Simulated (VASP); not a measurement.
# TiO (F-43m) in VASP: notebook, part 2 of 2

VASP 6.6.1. The steps go on from the part before.

**4. Single point, LDA+U**

The input, INCAR:

```
SYSTEM = TiO
ALGO = Normal
EDIFF = 1E-6
ENCUT = 600
GGA_COMPAT = .False.
ISIF = 2
ISMEAR = -1
LASPH = .True.
LCHARG = .False.
LDAU = .True.
LDAUJ = 0 0
LDAUL = 2 -1
LDAUPRINT = 1
LDAUTYPE = 2
LDAUU = 1 0
LMAXMIX = 4
LREAL = .False.
LWAVE = .False.
NBANDS = 16
NELM = 200
PREC = Accurate
SIGMA = 0.05
```

The input, KPOINTS:

```
k-points
0
Gamma
  9 9 9
  0 0 0
```

The input, POSCAR:

```
TiO
1.0
    0.0000000000      2.4692916300      2.4692916300
    2.4692916300      0.0000000000      2.4692916300
    2.4692916300      2.4692916300      0.0000000000
Ti O
1 1
Direct
    0.0000000000      0.0000000000      0.0000000000
    0.2500000000      0.2500000000      0.2500000000
```

Potentials or basis: VASP PAW LDA potentials, release 64 (Ti_sv, O).

The run is started by

```console
> cat potpaw_LDA.64/Ti_sv/POTCAR potpaw_LDA.64/O/POTCAR > POTCAR
> mpirun -np 1 vasp_std > vasp.out
```

OUTCAR:

```text
SYSTEM = TiO
   EDIFF = 1E-6
   ENCUT = 600
   ISIF = 2
   ISMEAR = -1
   LASPH = .True.
   LREAL = .False.
   NELM = 200
   PREC = Accurate

 ion  position               nearest neighbor table
   1  0.000  0.000  0.000-   2 2.14   2 2.14   2 2.14   2 2.14
   2  0.250  0.250  0.250-   1 2.14   1 2.14   1 2.14   1 2.14

  LATTYP: Found a face centered cubic cell.
 ALAT       =     4.9385832600

  Lattice vectors:

 A1 = (   0.0000000000,   2.4692916300,   2.4692916300)
 A2 = (   2.4692916300,   0.0000000000,   2.4692916300)
 A3 = (   2.4692916300,   2.4692916300,   0.0000000000)

Analysis of symmetry for initial positions (statically):
=====================================================================
 Subroutine PRICEL returns:
 Original cell was already a primitive cell.

 Routine SETGRP: Setting up the symmetry group for a
 face centered cubic supercell.

 Subroutine GETGRP returns: Found 24 space group operations
 (whereof 24 operations were pure point group operations)
 out of a pool of 48 trial point group operations.

The static configuration has the point symmetry T_d .

Analysis of symmetry for dynamics (positions and initial velocities):
=====================================================================
 Subroutine PRICEL returns:
[... 190 lines left out ...]

  energy without entropy =      -17.41576925  energy(sigma->0) =      -17.42965204

 E-fermi :   6.3327     XC(G=0): -10.7991

 val. band max:        6.2480732204   @ k =   0.2222   0.1111   0.0000
 cond. band min:       6.3356562089   @ k =  -0.2222   0.3333   0.1111
 fundamental gap:      0.0875829885
 Fermi energy:         6.3327003919

 k-point     1 :       0.0000    0.0000    0.0000
  band No.  band energies     occupation
      1     -51.4621      2.00000
      2     -28.0177      2.00000
      3     -28.0177      2.00000
      4     -28.0177      2.00000
      5     -13.5854      2.00000
      6       0.2319      2.00000
[... 433 lines left out ...]
      3     -28.0666      2.00000
      4     -28.0666      2.00000
      5     -13.1080      2.00000
      6      -0.6761      2.00000
[... 8 lines left out ...]
     15      14.5053      0.00000
     16      16.9320      0.00000

 [... further k-points ...]
[... 5 lines left out ...]
  --------------------------------------------------------------------------------------
  -------------------------------------------------------------------------------------
  Total       -5.3418632     -5.3418632     -5.3418632      0.0000000      0.0000000     -0.0000000
  in kB     -284.2210197   -284.2210197   -284.2210197      0.0000000      0.0000000     -0.0000000
  external PRESSURE =    -284.2210197 kB  Pullay stress =       0.0000000 kB

 VOLUME and BASIS-vectors are now :
 -----------------------------------------------------------------------------
  energy-cutoff  :      600.00
  volume of cell :       30.11
      direct lattice vectors                 reciprocal lattice vectors
     0.000000000  2.469291630  2.469291630    -0.202487221  0.202487221  0.202487221
     2.469291630  0.000000000  2.469291630     0.202487221 -0.202487221  0.202487221
     2.469291630  2.469291630  0.000000000     0.202487221  0.202487221 -0.202487221

 POSITION                                       TOTAL-FORCE (eV/Angst)
 -----------------------------------------------------------------------------------
      0.00000      0.00000      0.00000         0.000000      0.000000     -0.000000
      1.23465      1.23465      1.23465        -0.000000     -0.000000      0.000000
 -----------------------------------------------------------------------------------
    total drift:                                0.000000      0.000000      0.000000

  FREE ENERGIE OF THE ION-ELECTRON SYSTEM (eV)
  ---------------------------------------------------
  free  energy   TOTEN  =       -17.4435348233 eV

  energy  without entropy=      -17.4157692479  energy(sigma->0) =      -17.42965204
```

stdout:

```text
POSCAR found type information on POSCAR TiO
 POSCAR found :  2 types and       2 ions
 scaLAPACK will be used
 LDA part: xc-table for (Slater(with rela. corr.)+CA(PZ))
 , standard interpolation
 POSCAR, INCAR and KPOINTS ok, starting setup
 FFT: planning ... GRIDC
 FFT: planning ... GRID_SOFT
 FFT: planning ... GRID
 WAVECAR not read
 entering main loop
```

It took 15 s on 1 thread of Intel Xeon (Emerald Rapids), shared host; peak memory 0.15 GiB.

What came out:

* Free energy: -17.4435 eV
* Pressure: -28.4 GPa
* Band gap on the k mesh: zero (bands 9 and 10 overlap by 0.40 eV)

Eigenvalues of the final occupation matrices:
| site | spin | trace | eigenvalues |
| --- | --- | --- | --- |
| site 1 d | 1 | 0.91 | 0.13 0.13 0.22 0.22 0.22 |
| site 1 d | 2 | 0.91 | 0.13 0.13 0.22 0.22 0.22 |

Caveat: the cell stands under tension; U without spin polarisation on a metal has little footing.

**5. Single point, PBE**

This run uses another cell than the first one, of 15.96 Å³/atom.

The input, INCAR:

```
SYSTEM = TiO
PREC = Accurate
ENCUT = 600
EDIFF = 1E-6
ISMEAR = -1
SIGMA = 0.05
LREAL = .False.
LASPH = .True.
NELM = 120
ALGO = Normal
ISIF = 2
LWAVE = .False.
LCHARG = .False.
GGA = PE
NBANDS = 16
GGA_COMPAT = .False.
```

The input, KPOINTS:

```
regular mesh
0
Gamma
  9 9 9
  0 0 0
```

The input, POSCAR:

```
TiO
1.0
    0.0000000000      2.5177214082      2.5177214082
    2.5177214082      0.0000000000      2.5177214082
    2.5177214082      2.5177214082      0.0000000000
Ti O
1 1
Direct
    0.0000000000      0.0000000000      0.0000000000
    0.2500000000      0.2500000000      0.2500000000
```

Potentials or basis: VASP PAW PBE potentials, release 64 (Ti_sv, O).

The run is started by

```console
> cat potpaw_PBE.64/Ti_sv/POTCAR potpaw_PBE.64/O/POTCAR > POTCAR
> mpirun -np 1 vasp_std > vasp.out
```

Wall time 16 s (1 thread of Intel Xeon (Emerald Rapids), shared host); peak memory 0.17 GiB.

Results (log left out):

* Free energy: -16.5025 eV
* Pressure: -24.5 GPa
* Band gap on the k mesh: zero (bands 9 and 10 overlap by 0.35 eV)

Levels at points of the mesh, in eV from the Fermi level:
| k point | band 5 | band 6 | band 7 | band 8 | band 9 | band 10 | band 11 | band 12 | band 13 | band 14 |
| --- | --- | --- | --- | --- | --- | --- | --- | --- | --- | --- |
| (0.00, 0.00, 0.00) | -19.86 | -5.72 | -5.72 | -5.72 | -1.36 | 0.32 | 0.32 | 2.18 | 2.18 | 2.18 |

Caveat: the cell stands under tension; semilocal functionals often make such compounds metallic where correlation or magnetic order opens a gap, which also shifts bond lengths.

**6. Overview**

```csv
level,potentials or basis,U,cell,gap on the mesh (eV),pressure (GPa)
LDA+U,"VASP PAW LDA potentials, release 64 (Ti_sv, O)",Ti d U = 6.0 eV,"a = 3.492 Å, angles 60.0°, 2 atoms",0.02,-22.8
PBE,"VASP PAW PBE potentials, release 64 (Ti_sv, O)",-,"a = 3.515 Å, angles 60.0°, 2 atoms",none,-22.6
LDA+U,"VASP PAW LDA potentials, release 64 (Ti_sv, O)",Ti d U = 1.0 eV,"a = 3.492 Å, angles 60.0°, 2 atoms",none,-28.4
PBE,"VASP PAW PBE potentials, release 64 (Ti_sv, O)",-,"a = 3.561 Å, angles 60.0°, 2 atoms",none,-24.5
```

Alike in all rows: task single point; no spin polarisation; k mesh 9 × 9 × 9; cutoff (eV) 600; smearing fermi-dirac 0.05 eV.

Caveats: the cell stands under tension; semilocal functionals often make such compounds metallic where correlation or magnetic order opens a gap, which also shifts bond lengths (at least some runs); the smearing spreads over this small gap (at least some runs); an odd mesh through Γ misses points on the zone boundary, where band edges can lie (at least some runs); U without spin polarisation on a metal has little footing (at least some runs).

Total energies depend on the potentials used, so only differences within one code and one set of settings carry meaning.

The gap in the log of VASP goes by the Fermi energy; the results here count the filled bands.